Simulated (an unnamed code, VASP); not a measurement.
**Two plane-wave programs on AlP**

```
CELL_PARAMETERS angstrom
0.00000 2.82156 2.82156
2.82156 0.00000 2.82156
2.82156 2.82156 0.00000
ATOMIC_POSITIONS crystal
Al 0.00000 0.00000 0.00000
P 0.75000 0.75000 0.75000
```

Alike in both runs: task single point; functional LDA; k mesh 10 × 10 × 10; occupations gaussian, width 0.05 eV; no spin polarisation.

```csv
,VASP,unnamed code
version,VASP 6.6.1,unnamed code
potentials or method,"VASP PAW LDA potentials, release 64 (Al, P), cutoff 500 eV","scalar-relativistic, plane waves, PAW"
valence electrons in the cell,8,8
```

The unnamed code gave:

- gap on the k mesh at the Fermi level (eV): 1.62
- least direct gap on the mesh (eV): 2.28
- pressure (GPa): -8.0

Question: Which values does VASP return?

Answer: gap on the k mesh at the Fermi level (eV): 1.61; least direct gap on the mesh (eV): 2.30; pressure (GPa): -8.0.

The unnamed code warns that its potentials were made for another functional, while VASP's fit it. LDA's correlation is that of Perdew and Zunger in VASP and of Perdew and Wang (1992) in the unnamed code.

How long it took:

|  | VASP | unnamed code |
| --- | --- | --- |
| wall time | not given | 2.2 s |
| run on | 1 core | 1 thread |
| processor | Intel Xeon 6975P-C (Granite Rapids) | Arm Neoverse V2 |
| launch command | `mpirun -np 1 vasp_std > vasp.out` | `dft run input.yaml --threads 1 --pin off --max-ram 2048MiB --backend cpu --events-out ev --progress --plain --runs-dir out` |

Each time is that of a single run on a host shared with other jobs, which can slow it. A time includes anything else that the run computed. The unnamed code was a development build. These times show the scale of the cost.
